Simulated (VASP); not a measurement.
A run of VASP 6.6.1 is set up as follows.

Contents of POSCAR:

```
SrTe
1.0
    4.6614070425      0.0000000000      0.0000000000
   -2.3307035213      4.0368969162      0.0000000000
    0.0000000000      0.0000000000      8.1067911983
Sr Te
2 2
Direct
    0.0000000000      0.0000000000      0.0000000000
    0.0000000000      0.0000000000      0.5000000000
    0.3333333333      0.6666666667      0.2500000000
    0.6666666667      0.3333333333      0.7500000000
```

INCAR.step1

```
ALGO = Normal ; EDIFF = 1E-8
ENCUT = 500 ; GGA = PE
ISMEAR = 0 ; LASPH = T
LCHARG = F ; LREAL = F
LWAVE = T ; NELM = 80
PREC = Accurate ; SIGMA = 0.01
```

The input INCAR.step2:

```
ALGO = Exact ; EDIFF = 1E-8
ENCUT = 500 ; GGA = PE
ISMEAR = 0 ; ISTART = 1
LASPH = T ; LCHARG = F
LOPTICS = T ; LREAL = F
LWAVE = T ; NBANDS = 263
NELM = 1 ; PREC = Accurate
SIGMA = 0.01
```

Contents of INCAR.step3:

```
ALGO = EVGW0 ; EDIFF = 1E-8
ENCUT = 500 ; ENCUTGW = 80.0
GGA = PE ; ISMEAR = 0
ISTART = 1 ; LASPH = T
LCHARG = F ; LREAL = F
LWAVE = F ; NBANDS = 263
NBANDSGW = 24 ; NELMGW = 1
NOMEGA = 48 ; PREC = Accurate
PRECFOCK = Fast ; SIGMA = 0.01
```

Contents of KPOINTS:

```
k-points
0
Gamma
  6 6 2
```

Potentials or basis: VASP PAW PBE potentials, release 64 (Sr_sv_GW, Te_GW).

The run is started by

```sh
$ cat potpaw_PBE.64/Sr_sv_GW/POTCAR potpaw_PBE.64/Te_GW/POTCAR > POTCAR
$ cp INCAR.step1 INCAR
$ mpirun -np 1 vasp_std > vasp.out
$ cp INCAR.step2 INCAR
$ mpirun -np 1 vasp_std > vasp.out
$ cp INCAR.step3 INCAR
$ mpirun -np 1 vasp_std > vasp.out
```

**Question.** Estimate the quasiparticle gap.

**Answer.** 2.96 eV.

**Question.** Estimate the least direct quasiparticle gap.

**Answer.** 3.27 eV.

**Question.** Predict the least direct gap of the starting levels on the mesh.

**Answer.** 2.09 eV.

**Question.** Estimate the band gap of the starting levels on the mesh.

**Answer.** 1.87 eV.

Caveat: the k points lie up to 0.39 Å⁻¹ apart; bands, screening cutoff and mesh are small and nothing is extrapolated, so the quasiparticle values aren't converged; spin-orbit coupling is left out, which moves the levels of the heavy elements.

Time and hardware: the VASP run behind this (4 atoms in its input) needed 77 min of wall time on one MPI rank of Intel Xeon Platinum 8259CL (Skylake/Cascade Lake). The host was shared with other jobs, which can slow a run.
